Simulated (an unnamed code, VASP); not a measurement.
## One calculation of SrCd, two programs

INCAR

```
SYSTEM = SrCd
PREC = Accurate
ENCUT = 520
EDIFF = 1E-6
ISMEAR = -1
SIGMA = 0.08
LREAL = .FALSE.
LASPH = .TRUE.
NELM = 100
ALGO = Normal
ISIF = 2
LWAVE = .FALSE.
LCHARG = .FALSE.
NBANDS = 18
```

KPOINTS

```
Automatic mesh
0
G
  10 10 10
  0 0 0
```

The input POSCAR:

```
SrCd
1.0
    3.9761334187      0.0000000000      0.0000000000
    0.0000000000      3.9761334187      0.0000000000
    0.0000000000      0.0000000000      3.9761334187
Sr Cd
1 1
Direct
    0.5000000000      0.5000000000      0.5000000000
    0.0000000000      0.0000000000      0.0000000000
```

Input for the unnamed code:

```yaml
crystal:
  lattice:
    - [3.9761334187, 0.0, 0.0]
    - [0.0, 3.9761334187, 0.0]
    - [0.0, 0.0, 3.9761334187]
  atoms:
    - { symbol: Sr, position: [0.5, 0.5, 0.5] }
    - { symbol: Cd, position: [0.0, 0.0, 0.0] }
kpoints:
  mp_grid: { grid: [10, 10, 10] }
  band_path:
    path:
      - [0.0, 0.0, 0.0]
      - [0.0, 0.5, 0.0]
      - [0.5, 0.5, 0.0]
      - [0.0, 0.0, 0.0]
      - [0.5, 0.5, 0.5]
      - [0.0, 0.5, 0.0]
      - [0.5, 0.5, 0.5]
      - [0.5, 0.5, 0.0]
    npoints: 5
scf:
  occupations: { method: fermi_dirac, width: 0.08 }
hamiltonian:
  xc: lda
  pseudopotentials: { kind: all_electron, lapw: { basis_error: 0.0005 } }
output:
  forces: true
  stress: true
  eigenvalues: true
```

Change from the starting cell: volume scaled by 0.98.

Alike in both runs: task single point; functional LDA; k mesh 10 × 10 × 10; occupations fermi-dirac, width 0.08 eV; no spin polarisation.

```csv
,VASP,unnamed code
version,VASP 6.6.1,unnamed code
potentials or method,"VASP PAW LDA potentials, release 64 (Sr_sv, Cd), cutoff 520 eV","all-electron LAPW, scalar-relativistic"
```

The unnamed code gave:

```
pressure (GPa) : -1.6
```

Task: Which values does VASP return?

Result: Pressure (GPa): -1.5.

LDA's correlation is that of Perdew and Zunger in VASP and of Perdew and Wang (1992) in the unnamed code. The unnamed code ran all-electron here, and VASP with PAW potentials.

Cost of the runs:

|  | unnamed code | VASP |
| --- | --- | --- |
| wall time | 27 s | not given |
| run on | 1 thread | 1 core |
| processor | Arm Neoverse N1 | virtual AMD Turin |
| launch command | `dft run input.yaml --threads 1 --pin off --max-ram 3072MiB --backend cpu --events-out ev --progress --plain --runs-dir out` | `mpirun -np 1 vasp_std > vasp.out` |

Each time is that of a single run on a host shared with other jobs, which can slow it. A run may also have computed things that aren't shown. The unnamed code was a development build. These times show the scale of the cost.
